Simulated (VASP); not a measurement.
# H (Im-3m) in VASP: notebook

The runs below take H through electric field gradients, with PBE.

Everything below comes from runs of VASP 6.6.1. Logs are shortened: lines on timing, memory, paths and dates and some standing lists are left out, and cuts for length are marked.

## (1) The cell of the first run

Symmetry: Im-3m, No. 229, cubic system. Conventional cell: a = 1.810 Å, b = 1.810 Å, c = 1.810 Å, α = 90.00°, β = 90.00°, γ = 90.00°. H (site symmetry m-3m) has 14 H at 1.57 to 1.81 Å within 2.1 Å.

## (2) Electric field gradients, PBE

Contents of INCAR:

```
PREC     = Accurate       # precision mode
ENCUT    = 520            # plane-wave cutoff, eV
EDIFF    = 1E-8           # SCF threshold, eV
ISMEAR   = -1             # smearing method
SIGMA    = 0.05           # smearing width, eV
LREAL    = False          # projectors in reciprocal space
LASPH    = True           # aspherical terms in the spheres
NELM     = 80             # most SCF steps
ALGO     = Normal         # electronic algorithm
ISIF     = 2              # what is computed and relaxed
LWAVE    = False          # write WAVECAR
LCHARG   = False          # write CHGCAR
GGA      = PE             # functional
LEFG     = True         
NBANDS   = 6              # bands
```

Contents of KPOINTS:

```
Automatic mesh
0
Gamma
  20 20 20
```

Contents of POSCAR:

```
H
1.0
   -0.9051823081      0.9051823081      0.9051823081
    0.9051823081     -0.9051823081      0.9051823081
    0.9051823081      0.9051823081     -0.9051823081
H
1
Direct
    0.0000000000      0.0000000000      0.0000000000
```

Potentials or basis: VASP PAW PBE potentials, release 64 (H).

On the command line:

```
$ cat potpaw_PBE.64/H/POTCAR > POTCAR
$ mpirun -np 1 vasp_std > vasp.out
```

OUTCAR:

```text
PREC = Accurate
   ENCUT = 520
   EDIFF = 1E-8
   ISMEAR = -1
   LREAL = False
   LASPH = True
   NELM = 80
   ISIF = 2
   GGA = PE

 ion  position               nearest neighbor table
   1  0.000  0.000  0.000-

  LATTYP: Found a body centered cubic cell.
 ALAT       =     1.8103646162

  Lattice vectors:

 A1 = (  -0.9051823081,   0.9051823081,   0.9051823081)
 A2 = (   0.9051823081,  -0.9051823081,   0.9051823081)
 A3 = (   0.9051823081,   0.9051823081,  -0.9051823081)

Analysis of symmetry for initial positions (statically):
=====================================================================
 Subroutine PRICEL returns:
 Original cell was already a primitive cell.

 Routine SETGRP: Setting up the symmetry group for a
 body centered cubic supercell.

 Subroutine GETGRP returns: Found 48 space group operations
 (whereof 48 operations were pure point group operations)
 out of a pool of 48 trial point group operations.

The static configuration has the point symmetry O_h .

Analysis of symmetry for dynamics (positions and initial velocities):
=====================================================================
 Subroutine PRICEL returns:
 Original cell was already a primitive cell.

 Routine SETGRP: Setting up the symmetry group for a
 body centered cubic supercell.

 Subroutine GETGRP returns: Found 48 space group operations
 (whereof 48 operations were pure point group operations)
 out of a pool of 48 trial point group operations.

The dynamic configuration has the point symmetry O_h .

 Subroutine INISYM returns: Found 48 space group operations
 (whereof 48 operations are pure point group operations),
 and found     1 'primitive' translations

----------------------------------------------------------------------------------------

                                     Primitive cell

  volume of cell :       2.9667

  direct lattice vectors                    reciprocal lattice vectors
    -0.905182308  0.905182308  0.905182308     0.000000000  0.552374914  0.552374914
     0.905182308 -0.905182308  0.905182308     0.552374914  0.000000000  0.552374914
     0.905182308  0.905182308 -0.905182308     0.552374914  0.552374914  0.000000000

  length of vectors
     1.567821748  1.567821748  1.567821748     0.781176096  0.781176096  0.781176096

  position of ions in fractional coordinates (direct lattice)
     0.000000000  0.000000000  0.000000000

  ion indices of the primitive-cell ions
   primitive index   ion index
                 1           1

----------------------------------------------------------------------------------------

 KPOINTS: Automatic mesh

Automatic generation of k-mesh.
 Grid dimensions read from file:
 generate k-points for:   20   20   20

 Generating k-lattice:

  Cartesian coordinates                     Fractional coordinates (reciprocal lattice)
     0.000000000  0.027618746  0.027618746     0.050000000  0.000000000  0.000000000
     0.027618746  0.000000000  0.027618746     0.000000000  0.050000000  0.000000000
     0.027618746  0.027618746  0.000000000     0.000000000  0.000000000  0.050000000

  Length of vectors
     0.039058805  0.039058805  0.039058805

  Shift w.r.t. Gamma in fractional coordinates (k-lattice)
     0.000000000  0.000000000  0.000000000

 Subroutine IBZKPT returns following result:
 ===========================================

 Found    256 irreducible k-points:

 Following reciprocal coordinates:
            Coordinates               Weight
  0.000000  0.000000  0.000000      1.000000
  0.050000  0.000000  0.000000     12.000000
  0.100000  0.000000  0.000000     12.000000
  0.150000  0.000000  0.000000     12.000000
  0.200000  0.000000  0.000000     12.000000
  0.250000  0.000000  0.000000     12.000000
[... 16 lines left out ...]
  0.200000  0.100000  0.000000     48.000000
  0.250000  0.100000  0.000000     48.000000
 [... further k-points ...]
   k-points           NKPTS =    256   k-points in BZ     NKDIM =    256   number of bands    NBANDS=      6
   number of dos      NEDOS =    301   number of ions     NIONS =      1
   total plane-waves  NPLWV =   1728
   dimension x,y,z NGX =    12 NGY =   12 NGZ =   12
   dimension x,y,z NGXF=    24 NGYF=   24 NGZF=   24
   ions per type =               1
   NGX,Y,Z   is equivalent  to a cutoff of  12.72, 12.72, 12.72 a.u.
   NGXF,Y,Z  is equivalent  to a cutoff of  25.45, 25.45, 25.45 a.u.
 SYSTEM =  unknown system
   PREC   = accura    normal or accurate (medium, high low for compatibility)
   ISTART =      0    job   : 0-new  1-cont  2-samecut
   ICHARG =      2    charge: 1-file 2-atom 10-const
   ISPIN  =      1    spin polarized calculation?
   LNONCOLLINEAR =      F non collinear calculations
   LSORBIT =      F    spin-orbit coupling
   LASPH  =      T    aspherical Exc in radial PAW
   ENCUT  =  520.0 eV  38.22 Ry    6.18 a.u.   2.92  2.92  2.92*2*pi/ulx,y,z
   NELM   =     80;   NELMIN=  2; NELMDL= -5     # of ELM steps
   EDIFF  = 0.1E-07   stopping-criterion for ELM
   LREAL  =      F    real-space projection
   EDIFFG = 0.1E-06   stopping-criterion for IOM
   NSW    =      0    number of steps for IOM
   IBRION =     -1    ionic relax: 0-MD 1-quasi-New 2-CG
   NFREE  =      0    steps in history (QN), initial steepest desc. (CG)
   ISIF   =      2    stress and relaxation
   ISYM   =      2    0-nonsym 1-usesym 2-fastsym
   POTIM  = 0.5000    time-step for ionic-motion
   TEBEG  =    0.0;   TEEND  =   0.0 temperature during run
   PSTRESS=    0.0 pullay stress
   NELECT =       1.0000    total number of electrons
   NUPDOWN=      -1.0000    fix difference up-down
   EMIN   =  10.00;   EMAX   =-10.00  energy-range for DOS
   EFERMI =   0.00;   METHOD = LEGACY
   ISMEAR =    -1;   SIGMA  =   0.05  broadening in eV -4-tet -1-fermi 0-gaus
   EFERMI_NEDOS =   21; number of points for ismear=-14 and -15
   IALGO  =     38    algorithm
   IMIX   =      4    mixing-type and parameters
     AMIX     =   0.40;   BMIX     =  1.00
     AMIX_MAG =   1.60;   BMIX_MAG =  1.00
  volume/ion in A,a.u.               =       2.97        20.02
  Fermi-wavevector in a.u.,A,eV,Ry     =   1.139337  2.153034 17.661563  1.298088
  Thomas-Fermi vector in A             =   2.276040
   LORBIT       =      0    0 simple, 1 ext, 2 COOP (PROOUT), +10 PAW based schemes
   GGA     = PE    functional components
   LHFCALC =     F    Hartree Fock is set to
   AEXX    =    0.0000 exact exchange contribution
   IVDW    =     0    specifies the selected vdW correction
   LEPSILON=     F    determine dielectric tensor
   LRPA    =     F    only Hartree local field effects (RPA)
 non-spin polarized calculation
  energy-cutoff  :      520.00
  volume of cell :        2.97
 maximum number of plane-waves:        92
   NGX =  5   NGY =  5   NGZ =  5

 number of electron       0.9999999 magnetization

 Free energy of the ion-electron system (eV)
  ---------------------------------------------------
  ext. energy  EPLUGINS =         0.00000000
  ---------------------------------------------------
  free energy    TOTEN  =        -2.13919705 eV

  energy without entropy =       -2.13837831  energy(sigma->0) =       -2.13878768

 E-fermi :   2.8811     XC(G=0): -11.1164

 val. band max:        2.8634946940   @ k =   0.3500   0.1000   0.0500
 cond. band min:       2.9556998966   @ k =  -0.3000   0.4000   0.2000
 fundamental gap:      0.0922052026
 Fermi energy:         2.8811211435

 k-point     1 :       0.0000    0.0000    0.0000
  band No.  band energies     occupation
      1     -13.5247      2.00000
      2      59.2323      0.00000
      3      76.8868      0.00000
      4      76.8868      0.00000
      5      76.8868      0.00000
      6      81.8541      0.00000

 k-point     2 :       0.0500    0.0000    0.0000
  band No.  band energies     occupation
      1     -13.3019      2.00000
      2      57.9136      0.00000
      3      73.6453      0.00000
      4      74.3659      0.00000
      5      75.5761      0.00000
      6      78.4234      0.00000
[... 181 lines left out ...]
 k-point    23 :       0.2000    0.1000    0.0000
  band No.  band energies     occupation
      1      -7.3312      2.00000
      2      37.0562      0.00000
      3      49.0440      0.00000
      4      58.9113      0.00000
      5      66.1569      0.00000
      6      76.8870      0.00000

 k-point    24 :       0.2500    0.1000    0.0000
  band No.  band energies     occupation
      1      -4.9359      2.00000
      2      31.3138      0.00000
      3      46.4976      0.00000
      4      56.8424      0.00000
      5      64.3392      0.00000
      6      75.2309      0.00000

 [... further k-points ...]
[... 5 lines left out ...]
  --------------------------------------------------------------------------------------
  -------------------------------------------------------------------------------------
  Total       -0.0093330     -0.0093330     -0.0093330      0.0000000      0.0000000      0.0000000
  in kB       -5.0403826     -5.0403826     -5.0403826      0.0000000      0.0000000      0.0000000
  external PRESSURE =      -5.0403826 kB  Pullay stress =       0.0000000 kB

 VOLUME and BASIS-vectors are now :
 -----------------------------------------------------------------------------
  energy-cutoff  :      520.00
  volume of cell :        2.97
      direct lattice vectors                 reciprocal lattice vectors
    -0.905182308  0.905182308  0.905182308     0.000000000  0.552374914  0.552374914
     0.905182308 -0.905182308  0.905182308     0.552374914  0.000000000  0.552374914
     0.905182308  0.905182308 -0.905182308     0.552374914  0.552374914  0.000000000

 POSITION                                       TOTAL-FORCE (eV/Angst)
 -----------------------------------------------------------------------------------
      0.00000      0.00000      0.00000         0.000000     -0.000000     -0.000000
 -----------------------------------------------------------------------------------
    total drift:                               -0.000000     -0.000000      0.000000

  FREE ENERGIE OF THE ION-ELECTRON SYSTEM (eV)
  ---------------------------------------------------
  free  energy   TOTEN  =        -2.1391970470 eV

  energy  without entropy=       -2.1383783112  energy(sigma->0) =       -2.13878768

 Electric field gradients (V/A^2)
---------------------------------------------------------------------
 ion       V_xx      V_yy      V_zz      V_xy      V_xz      V_yz
---------------------------------------------------------------------
   1      -0.000    -0.000    -0.000    -0.000    -0.000    -0.000
---------------------------------------------------------------------

 Electric field gradients after diagonalization (V/A^2)
 (convention: |V_zz| > |V_xx| > |V_yy|)
----------------------------------------------------------------------
 ion       V_xx      V_yy      V_zz     asymmetry (V_yy - V_xx)/ V_zz
----------------------------------------------------------------------
   1       0.000     0.000    -0.000       0.000
----------------------------------------------------------------------

           NMR quadrupolar parameters

 Cq : quadrupolar parameter    Cq=e*Q*V_zz/h
 eta: asymmetry parameters     (V_yy - V_xx)/ V_zz
 Q  : nuclear electric quadrupole moment in mb (millibarn)
----------------------------------------------------------------------
 ion       Cq(MHz)       eta       Q (mb)
----------------------------------------------------------------------
   1      -0.000       0.000       1.000
----------------------------------------------------------------------
```

It took 2.7 s on 1 thread of AMD EPYC 9R45 (Zen 5), shared host; peak memory 0.07 GiB.

Results:

- Free energy: -2.1392 eV
- Pressure: -0.5 GPa

Levels at points of the mesh, in eV from the Fermi level:
| k point | band 1 | band 2 |
| --- | --- | --- |
| (0.00, 0.00, 0.00) | -16.41 | 56.35 |
| (0.50, 0.00, 0.00) | 2.27 | 10.58 |
| (0.50, 0.50, 0.50) | 15.42 | 32.17 |

Caveat: without QUAD_EFG the Cq values of the log hold for a quadrupole moment of 1 mb, not for the nuclei.

[end of part 1 of 2]
